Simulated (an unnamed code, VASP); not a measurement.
## Mo: VASP beside the unnamed code

```
Mo
1.0
    -1.56471    1.56471    1.56471
     1.56471   -1.56471    1.56471
     1.56471    1.56471   -1.56471
Mo
1
Direct
  0.00000 0.00000 0.00000
```

Alike in both runs: functional PBEsol; k mesh 19 × 19 × 19; occupations fermi-dirac, width 0.08 eV; no spin polarisation.

The unnamed code relaxed the structure, and its values are those at the end. VASP's run is a single point on that final structure, the one shown.

|  | VASP | unnamed code |
| --- | --- | --- |
| version | VASP 6.6.1 | unnamed code |
| potentials or method | VASP PAW PBE potentials, release 64 (Mo_sv) | PAW with the unnamed code's default frozen-core files, scalar-relativistic |
| plane-wave cutoff (eV) | 520 | 420 |
| valence electrons in the cell | 14 | 14 |

```tsv
	VASP	unnamed code	unnamed code less VASP
pressure (GPa)	0.6	0.0	-0.55
```

VASP's potentials were made for PBE, not for PBEsol.

How long it took:

- unnamed code: 2.5 s of wall time on 2 threads of an Intel Xeon 6975P-C (Granite Rapids), started by `dft run input.yaml --threads 2 --pin off --max-ram 4096MiB --backend cpu --events-out ev --progress --plain --runs-dir out`.

Each run was timed once on a shared host, so it is rough. The unnamed code's time covers its whole relaxation, of 5 steps. The unnamed code was a development build.
